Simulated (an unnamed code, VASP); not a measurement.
# One calculation of Ta, two programs

Contents of INCAR:

```
SYSTEM = Ta
PREC = Accurate
ENCUT = 520
EDIFF = 1E-7
ISMEAR = -1
SIGMA = 0.1
LREAL = .False.
LASPH = .True.
NELM = 60
ALGO = Normal
ISIF = 2
LWAVE = .False.
LCHARG = .True.
LELF = .True.
LVHAR = .True.
NBANDS = 12
```

The input KPOINTS:

```
Automatic mesh
0
Gamma
  13 13 13
  0 0 0
```

Contents of POSCAR:

```
Ta
1.0
    2.6474847225      0.0000000000      0.0000000000
    0.0000000000      2.6474847225      0.0000000000
    0.0000000000      0.0000000000      2.6474847225
Ta
1
Direct
    0.0000000000      0.0000000000      0.0000000000
```

Input for the unnamed code:

```yaml
crystal:
  lattice:
    - [2.6474847225, 0.0, 0.0]
    - [0.0, 2.6474847225, 0.0]
    - [0.0, 0.0, 2.6474847225]
  atoms:
    - { symbol: Ta, position: [0.0, 0.0, 0.0] }
hamiltonian:
  xc: lda
  pseudopotentials:
    kind: paw
    paw:
      Ta: "pseudopotentials/Ta.paw"
basis:
  ecutwfc: 420
  fft_grid_basis: typed
kpoints:
  mp_grid: { grid: [13, 13, 13], shift: [0, 0, 0] }
magnetization:
  spin_polarized: false
scf:
  occupations: { method: fermi_dirac, width: 0.1 }
  lower_state_search: "off"
output:
  stress: true
```

Alike in both runs: task single point; functional LDA; k mesh 13 × 13 × 13; occupations fermi-dirac, width 0.1 eV; no spin polarisation.

|  | VASP | unnamed code |
| --- | --- | --- |
| version | VASP 6.6.1 | unnamed code |
| potentials or method | VASP PAW LDA potentials, release 64 (Ta_pv), cutoff 520 eV | plane waves (420 eV) with PAW, scalar-relativistic |
| valence electrons in the cell | 11 | 13 |

|  | VASP | unnamed code | unnamed code less VASP |
| --- | --- | --- | --- |
| pressure (GPa) | 7.8 | 7.0 | -0.77 |

LDA's correlation is that of Perdew and Zunger in VASP and of Perdew and Wang (1992) in the unnamed code. VASP's potentials hold 11 valence electrons a cell and the unnamed code's 13, so a difference there can come from the potentials and not from the codes.

Spin-orbit coupling is off throughout.
